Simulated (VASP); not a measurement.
Crystal: Bi.

```
CELL_PARAMETERS angstrom
-1.98143 1.98143 1.98143
1.98143 -1.98143 1.98143
1.98143 1.98143 -1.98143
ATOMIC_POSITIONS crystal
Bi 0.00000 0.00000 0.00000
```

This isn't the form of Bi at room conditions, which is rhombohedral.

| Property | Result |
| --- | --- |
| Program | VASP 6.6.1 |
| Task | relaxation of cell and atoms |
| Functional | B3LYP |
| Potentials or basis | VASP PAW PBE potentials, release 64 (Bi_d) |
| Cutoff | 600 eV |
| k mesh | 5 × 5 × 5 |
| Occupations | fermi-dirac, width 0.05 eV |
| Spin | no spin polarisation |

At the start: pressure 1.9 GPa; volume 31.12 Å³/atom.

Question: How do energy, volume and symmetry change on relaxing?

Answer: Over 3 steps the energy falls by 6.4 meV/atom and the volume is 32.21 Å³/atom (+3.5 %); space group Im-3m (No. 229, to 0.1 Å) before and after.

The path:
| step | energy change (eV) | largest force (eV/Å) | pressure (GPa) | volume (Å³) |
| --- | --- | --- | --- | --- |
| 1 | 0.0000 | 0.0000 | 1.93 | 31.12 |
| 2 | -0.0045 | 0.0000 | -0.86 | 32.84 |
| 3 | -0.0064 | 0.0000 | -0.03 | 32.21 |

Final structure:
```
Bi
1.0
    -2.00442    2.00442    2.00442
     2.00442   -2.00442    2.00442
     2.00442    2.00442   -2.00442
Bi
1
Direct
  0.00000 0.00000 0.00000
```

Caveat: the k points lie up to 0.44 Å⁻¹ apart in the final cell, too coarse for converged energies and pressures of a metal; the PAW data sets were made with another functional, which shifts forces and pressure a little.

Time and hardware: the B3LYP cell relaxation behind this needed 26 min of wall time on one MPI rank of Intel Xeon Platinum 8559C (Emerald Rapids). Launch command: `mpirun -np 1 vasp_std > vasp.out`. The host was shared with other jobs, which can slow a run.
